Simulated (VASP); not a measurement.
# SiO2 (P3_221) in VASP: single point with r2SCAN

Aim: the single point of SiO2 with r2SCAN.

Program: VASP 6.6.1. These are calculated values, not measurements. Logs are shortened: lines on timing, memory, paths and dates and some standing lists are left out, and cuts for length are marked.

### 1 The cell of the first run

The structure is trigonal, space group P3_221 (No. 154). Conventional cell: a = 5.021 Å, b = 5.021 Å, c = 5.509 Å, α = 90.00°, β = 90.00°, γ = 120.00°. Si (site symmetry 2) has 4 O at 1.63 Å within 2.2 Å. Within 2.2 Å of O (site symmetry 1) lie 2 Si at 1.63 Å.

### 2 Single point, r2SCAN

Contents of POSCAR:

```
SiO2
1.0
   10.0416380575      0.0000000000      0.0000000000
   -5.0208190287      8.6963136534      0.0000000000
    0.0000000000      0.0000000000     11.0185484178
Si O
24 48
Direct
    0.0000000000      0.2382373322      0.1666666666
    0.2617626678      0.2617626678      0.0000000000
    0.2382373322      0.0000000000      0.3333333334
    0.0000000000      0.2382373322      0.6666666666
    0.2617626678      0.2617626678      0.5000000000
    0.2382373322      0.0000000000      0.8333333333
    0.0000000000      0.7382373322      0.1666666666
    0.2617626678      0.7617626678      0.0000000000
    0.2382373322      0.5000000000      0.3333333334
    0.0000000000      0.7382373322      0.6666666666
    0.2617626678      0.7617626678      0.5000000000
    0.2382373322      0.5000000000      0.8333333333
    0.5000000000      0.2382373322      0.1666666666
    0.7617626678      0.2617626678      0.0000000000
    0.7382373322      0.0000000000      0.3333333334
    0.5000000000      0.2382373322      0.6666666666
    0.7617626678      0.2617626678      0.5000000000
    0.7382373322      0.0000000000      0.8333333333
    0.5000000000      0.7382373322      0.1666666666
    0.7617626678      0.7617626678      0.0000000000
    0.7382373322      0.5000000000      0.3333333334
    0.5000000000      0.7382373322      0.6666666666
    0.7617626678      0.7617626678      0.5000000000
    0.7382373322      0.5000000000      0.8333333333
    0.0792900453      0.3720685967      0.2694252497
    0.2927785514      0.4207099547      0.4360919164
    0.1279314034      0.2072214486      0.1027585830
    0.2072214486      0.1279314034      0.3972414170
    0.4207099547      0.2927785514      0.0639080836
    0.3720685967      0.0792900453      0.2305747503
    0.0792900453      0.3720685967      0.7694252497
    0.2927785514      0.4207099547      0.9360919164
    0.1279314034      0.2072214486      0.6027585830
    0.2072214486      0.1279314034      0.8972414170
    0.4207099547      0.2927785514      0.5639080836
    0.3720685967      0.0792900453      0.7305747503
    0.0792900453      0.8720685966      0.2694252497
    0.2927785514      0.9207099547      0.4360919164
    0.1279314034      0.7072214486      0.1027585830
    0.2072214486      0.6279314034      0.3972414170
    0.4207099547      0.7927785514      0.0639080836
    0.3720685967      0.5792900453      0.2305747503
    0.0792900453      0.8720685966      0.7694252497
    0.2927785514      0.9207099547      0.9360919164
    0.1279314034      0.7072214486      0.6027585830
    0.2072214486      0.6279314034      0.8972414170
    0.4207099547      0.7927785514      0.5639080836
    0.3720685967      0.5792900453      0.7305747503
    0.5792900453      0.3720685967      0.2694252497
    0.7927785514      0.4207099547      0.4360919164
    0.6279314034      0.2072214486      0.1027585830
    0.7072214486      0.1279314034      0.3972414170
    0.9207099547      0.2927785514      0.0639080836
    0.8720685966      0.0792900453      0.2305747503
    0.5792900453      0.3720685967      0.7694252497
    0.7927785514      0.4207099547      0.9360919164
    0.6279314034      0.2072214486      0.6027585830
    0.7072214486      0.1279314034      0.8972414170
    0.9207099547      0.2927785514      0.5639080836
    0.8720685966      0.0792900453      0.7305747503
    0.5792900453      0.8720685966      0.2694252497
    0.7927785514      0.9207099547      0.4360919164
    0.6279314034      0.7072214486      0.1027585830
    0.7072214486      0.6279314034      0.3972414170
    0.9207099547      0.7927785514      0.0639080836
    0.8720685966      0.5792900453      0.2305747503
    0.5792900453      0.8720685966      0.7694252497
    0.7927785514      0.9207099547      0.9360919164
    0.6279314034      0.7072214486      0.6027585830
    0.7072214486      0.6279314034      0.8972414170
    0.9207099547      0.7927785514      0.5639080836
    0.8720685966      0.5792900453      0.7305747503
```

Contents of INCAR.step1:

```
ALGO     = Normal         # electronic algorithm
EDIFF    = 1E-5           # SCF threshold, eV
ENCUT    = 660            # plane-wave cutoff, eV
GGA      = PE             # functional
GGA_COMPAT= False        
ISMEAR   = 0              # smearing method
LASPH    = True           # aspherical terms in the spheres
LCHARG   = False          # write CHGCAR
LREAL    = Auto         
LWAVE    = True           # write WAVECAR
NBANDS   = 234            # bands
NELM     = 120            # most SCF steps
PREC     = Accurate       # precision mode
SIGMA    = 0.01           # smearing width, eV
```

Contents of INCAR.step2:

```
ALGO     = Normal         # electronic algorithm
EDIFF    = 1E-6           # SCF threshold, eV
ENCUT    = 660            # plane-wave cutoff, eV
GGA_COMPAT= False        
ISIF     = 2              # what is computed and relaxed
ISMEAR   = 0              # smearing method
ISTART   = 1            
LASPH    = True           # aspherical terms in the spheres
LCHARG   = True           # write CHGCAR
LELF     = True           # ELF
LMIXTAU  = True         
LREAL    = Auto         
LVHAR    = True         
LWAVE    = False          # write WAVECAR
METAGGA  = R2SCAN         # meta-GGA
NBANDS   = 234            # bands
NELM     = 120            # most SCF steps
PREC     = Accurate       # precision mode
SIGMA    = 0.01           # smearing width, eV
```

Contents of KPOINTS:

```
k-points
0
Gamma
  1 1 1
```

Potentials or basis: VASP PAW PBE potentials, release 64 (Si, O).

Launch:

```sh
cat potpaw_PBE.64/Si/POTCAR potpaw_PBE.64/O/POTCAR > POTCAR
cp INCAR.step1 INCAR
mpirun -np 1 vasp_gam > vasp.out
cp INCAR.step2 INCAR
mpirun -np 1 vasp_gam > vasp.out
```

OUTCAR:

```text
EDIFF = 1E-6
   ENCUT = 660
   ISIF = 2
   ISMEAR = 0
   ISTART = 1
   LASPH = True
   LREAL = Auto
   METAGGA = R2SCAN
   NELM = 120
   PREC = Accurate

 ion  position               nearest neighbor table
   1  0.000  0.238  0.167-  54 1.63  27 1.63  53 1.63  25 1.63  14 3.12   2 3.12   9 3.12  15 3.12

   2  0.262  0.262  0.000-  32 1.63  29 1.63  34 1.63  27 1.63  13 3.12   1 3.12  12 3.12   6 3.12

   3  0.238  0.000  0.333-  37 1.63  28 1.63  38 1.63  30 1.63  11 3.12   5 3.12   7 3.12  13 3.12
[... 98 lines left out ...]
 A1 = (  10.0416380575,   0.0000000000,   0.0000000000)
 A2 = (  -5.0208190287,   8.6963136534,   0.0000000000)
 A3 = (   0.0000000000,   0.0000000000,  11.0185484178)

Analysis of symmetry for initial positions (statically):
=====================================================================
 Subroutine PRICEL returns following result:

  LATTYP: Found a hexagonal cell.
 ALAT       =     5.0208190288
 C/A-ratio  =     1.0972859562

  Lattice vectors:

 A1 = (   5.0208190288,   0.0000000000,   0.0000000000)
 A2 = (  -2.5104095143,   4.3481568267,   0.0000000000)
 A3 = (   0.0000000000,   0.0000000000,   5.5092742089)

   8 primitive cells build up your supercell.

 Routine SETGRP: Setting up the symmetry group for a
 hexagonal supercell.

 Subroutine GETGRP returns: Found  6 space group operations
 (whereof  2 operations were pure point group operations)
 out of a pool of 24 trial point group operations.

The static configuration has the point symmetry C_2 .
 The point group associated with its full space group is D_3 .

Analysis of symmetry for dynamics (positions and initial velocities):
=====================================================================
 Subroutine PRICEL returns following result:

  LATTYP: Found a hexagonal cell.
 ALAT       =     5.0208190288
 C/A-ratio  =     1.0972859562

  Lattice vectors:

 A1 = (   5.0208190288,   0.0000000000,   0.0000000000)
 A2 = (  -2.5104095143,   4.3481568267,   0.0000000000)
 A3 = (   0.0000000000,   0.0000000000,   5.5092742089)

   8 primitive cells build up your supercell.

 Routine SETGRP: Setting up the symmetry group for a
 hexagonal supercell.

 Subroutine GETGRP returns: Found  6 space group operations
 (whereof  2 operations were pure point group operations)
 out of a pool of 24 trial point group operations.

The dynamic configuration has the point symmetry C_2 .
 The point group associated with its full space group is D_3 .

 Subroutine INISYM returns: Found  6 space group operations
 (whereof  2 operations are pure point group operations),
 and found     8 'primitive' translations

----------------------------------------------------------------------------------------

                                     Primitive cell

  volume of cell :     120.2747

  direct lattice vectors                    reciprocal lattice vectors
     5.020819029  0.000000000  0.000000000     0.199170692  0.114991253  0.000000000
    -2.510409514  4.348156827  0.000000000     0.000000000  0.229982505  0.000000000
     0.000000000  0.000000000  5.509274209     0.000000000  0.000000000  0.181512113

  length of vectors
[... 47 lines left out ...]
 ===========================================

 Found      1 irreducible k-points:

 Following reciprocal coordinates:
            Coordinates               Weight
  0.000000  0.000000  0.000000      1.000000
   k-points           NKPTS =      1   k-points in BZ     NKDIM =      1   number of bands    NBANDS=    234
   number of dos      NEDOS =    301   number of ions     NIONS =     72
   total plane-waves  NPLWV = 677376
   dimension x,y,z NGX =    84 NGY =   84 NGZ =   96
   dimension x,y,z NGXF=   168 NGYF=  168 NGZF=  192
   ions per type =              24  48
   NGX,Y,Z   is equivalent  to a cutoff of  13.91, 13.91, 14.48 a.u.
   NGXF,Y,Z  is equivalent  to a cutoff of  27.81, 27.81, 28.97 a.u.
 SYSTEM =  unknown system
   PREC   = accura    normal or accurate (medium, high low for compatibility)
   ISTART =      1    job   : 0-new  1-cont  2-samecut
   ICHARG =      0    charge: 1-file 2-atom 10-const
   ISPIN  =      1    spin polarized calculation?
   LNONCOLLINEAR =      F non collinear calculations
   LSORBIT =      F    spin-orbit coupling
   LASPH  =      T    aspherical Exc in radial PAW
   ENCUT  =  660.0 eV  48.51 Ry    6.96 a.u.  21.03 21.03 23.08*2*pi/ulx,y,z
   NELM   =    120;   NELMIN=  2; NELMDL=  0     # of ELM steps
   EDIFF  = 0.1E-05   stopping-criterion for ELM
   LREAL  =      T    real-space projection
   EDIFFG = 0.1E-04   stopping-criterion for IOM
   NSW    =      0    number of steps for IOM
   IBRION =     -1    ionic relax: 0-MD 1-quasi-New 2-CG
   NFREE  =      0    steps in history (QN), initial steepest desc. (CG)
   ISIF   =      2    stress and relaxation
   ISYM   =      2    0-nonsym 1-usesym 2-fastsym
   POTIM  = 0.5000    time-step for ionic-motion
   TEBEG  =    0.0;   TEEND  =   0.0 temperature during run
   PSTRESS=    0.0 pullay stress
   NELECT =     384.0000    total number of electrons
   NUPDOWN=      -1.0000    fix difference up-down
   EMIN   =  10.00;   EMAX   =-10.00  energy-range for DOS
   EFERMI =   0.00;   METHOD = LEGACY
   ISMEAR =     0;   SIGMA  =   0.01  broadening in eV -4-tet -1-fermi 0-gaus
   EFERMI_NEDOS =   21; number of points for ismear=-14 and -15
   IALGO  =     38    algorithm
   IMIX   =      4    mixing-type and parameters
     AMIX     =   0.40;   BMIX     =  1.00
     AMIX_MAG =   1.60;   BMIX_MAG =  1.00
  volume/ion in A,a.u.               =      13.36        90.18
  Fermi-wavevector in a.u.,A,eV,Ry     =   1.205306  2.277697 19.766023  1.452762
  Thomas-Fermi vector in A             =   2.341006
   LORBIT       =      0    0 simple, 1 ext, 2 COOP (PROOUT), +10 PAW based schemes
   METAGGA = R2SCAN    functional components
   LHFCALC =     F    Hartree Fock is set to
   AEXX    =    0.0000 exact exchange contribution
   IVDW    =     0    specifies the selected vdW correction
   LEPSILON=     F    determine dielectric tensor
   LRPA    =     F    only Hartree local field effects (RPA)
 non-spin polarized calculation
 Gauss-broadening in eV      SIGMA  =   0.01
  energy-cutoff  :      660.00
  volume of cell :      962.20
 maximum number of plane-waves:     18516
   NGX = 43   NGY = 43   NGZ = 47

 number of electron     384.0000018 magnetization

 Free energy of the ion-electron system (eV)
  ---------------------------------------------------
  ext. energy  EPLUGINS =         0.00000000
  ---------------------------------------------------
  free energy    TOTEN  =      -715.33211726 eV

  energy without entropy =     -715.33211726  energy(sigma->0) =     -715.33211726

 E-fermi :   0.2587     XC(G=0):  -9.3888

 val. band max:        0.1598749694   @ k =   0.0000   0.0000   0.0000
 cond. band min:       6.4979433101   @ k =   0.0000   0.0000   0.0000
 fundamental gap:      6.3380683407
 Fermi energy:         0.2587169319

 k-point     1 :       0.0000    0.0000    0.0000
  band No.  band energies     occupation
      1     -20.0475      2.00000
      2     -19.6131      2.00000
      3     -19.6131      2.00000
      4     -19.5957      2.00000
      5     -19.5957      2.00000
      6     -19.5957      2.00000
[... 196 lines left out ...]
    203       9.5318      0.00000
    204       9.5318      0.00000
 [bands above 204 left out]

------------------------ aborting loop because EDIFF is reached ----------------------------------------

  FORCE on cell =-STRESS in cart. coord.  units (eV):
  Direction    XX          YY          ZZ          XY          YZ          ZX
  --------------------------------------------------------------------------------------
  -------------------------------------------------------------------------------------
  Total      -32.6832651    -32.6832651    -32.1248074     -0.0000000      0.0000000      0.0000000
  in kB      -54.4216714    -54.4216714    -53.4917704     -0.0000000      0.0000000      0.0000000
  external PRESSURE =     -54.1117044 kB  Pullay stress =       0.0000000 kB

 VOLUME and BASIS-vectors are now :
 -----------------------------------------------------------------------------
  energy-cutoff  :      660.00
  volume of cell :      962.20
      direct lattice vectors                 reciprocal lattice vectors
    10.041638058  0.000000000  0.000000000     0.099585346  0.057495626  0.000000000
    -5.020819029  8.696313653  0.000000000     0.000000000  0.114991253  0.000000000
     0.000000000  0.000000000 11.018548418     0.000000000  0.000000000  0.090756056

 POSITION                                       TOTAL-FORCE (eV/Angst)
 -----------------------------------------------------------------------------------
     -1.19615      2.07179      1.83642         0.015011     -0.026001      0.000000
      1.31426      2.27637      0.00000         0.015011      0.026001      0.000000
      2.39229      0.00000      3.67285        -0.030023      0.000000      0.000000
     -1.19615      2.07179      7.34570         0.015011     -0.026001      0.000000
      1.31426      2.27637      5.50927         0.015011      0.026001     -0.000000
      2.39229      0.00000      9.18212        -0.030023      0.000000      0.000000
[... 64 lines left out ...]
      5.26504      6.89425      6.21345        -0.090104     -0.229668      0.115467
      5.84849      5.03769      8.04987        -0.153847      0.192866      0.115467
 -----------------------------------------------------------------------------------
    total drift:                               -0.000008     -0.000008      0.000000

  FREE ENERGIE OF THE ION-ELECTRON SYSTEM (eV)
  ---------------------------------------------------
  free  energy   TOTEN  =      -715.3321172567 eV

  energy  without entropy=     -715.3321172567  energy(sigma->0) =     -715.33211726
```

Run time: 54 min. Hardware: 1 thread of AMD EPYC 7R13, shared host; peak memory 1.4 GiB.

What came out:

```
Free energy            : -715.3321 eV
Pressure               : -5.4 GPa
Largest force          : 0.272 eV/Å
Band gap on the k mesh : 6.34 eV
```

Forces on the atoms (eV/Å):
```
Si   0.015 -0.026  0.000
Si   0.015  0.026  0.000
Si  -0.030  0.000  0.000
Si   0.015 -0.026  0.000
Si   0.015  0.026  0.000
Si  -0.030  0.000  0.000
Si   0.015 -0.026  0.000
Si   0.015  0.026  0.000
Si  -0.030  0.000  0.000
Si   0.015 -0.026  0.000
Si   0.015  0.026  0.000
Si  -0.030  0.000  0.000
Si   0.015 -0.026  0.000
Si   0.015  0.026  0.000
Si  -0.030  0.000  0.000
Si   0.015 -0.026  0.000
Si   0.015  0.026  0.000
Si  -0.030  0.000  0.000
Si   0.015 -0.026  0.000
Si   0.015  0.026  0.000
Si  -0.030  0.000  0.000
Si   0.015 -0.026  0.000
Si   0.015  0.026  0.000
Si  -0.030  0.000  0.000
O    0.244 -0.037 -0.115
O   -0.154 -0.193 -0.115
O   -0.090  0.230 -0.115
O    0.244  0.037  0.115
O   -0.090 -0.230  0.115
O   -0.154  0.193  0.115
O    0.244 -0.037 -0.115
O   -0.154 -0.193 -0.115
O   -0.090  0.230 -0.115
O    0.244  0.037  0.115
O   -0.090 -0.230  0.115
O   -0.154  0.193  0.115
O    0.244 -0.037 -0.115
O   -0.154 -0.193 -0.115
O   -0.090  0.230 -0.115
O    0.244  0.037  0.115
O   -0.090 -0.230  0.115
O   -0.154  0.193  0.115
O    0.244 -0.037 -0.115
O   -0.154 -0.193 -0.115
O   -0.090  0.230 -0.115
O    0.244  0.037  0.115
O   -0.090 -0.230  0.115
O   -0.154  0.193  0.115
O    0.244 -0.037 -0.115
O   -0.154 -0.193 -0.115
O   -0.090  0.230 -0.115
O    0.244  0.037  0.115
O   -0.090 -0.230  0.115
O   -0.154  0.193  0.115
O    0.244 -0.037 -0.115
O   -0.154 -0.193 -0.115
O   -0.090  0.230 -0.115
O    0.244  0.037  0.115
O   -0.090 -0.230  0.115
O   -0.154  0.193  0.115
O    0.244 -0.037 -0.115
O   -0.154 -0.193 -0.115
O   -0.090  0.230 -0.115
O    0.244  0.037  0.115
O   -0.090 -0.230  0.115
O   -0.154  0.193  0.115
O    0.244 -0.037 -0.115
O   -0.154 -0.193 -0.115
O   -0.090  0.230 -0.115
O    0.244  0.037  0.115
O   -0.090 -0.230  0.115
O   -0.154  0.193  0.115
```

Caveat: the k points lie up to 0.72 Å⁻¹ apart; the PAW data sets were made with another functional, which shifts forces and pressure a little.
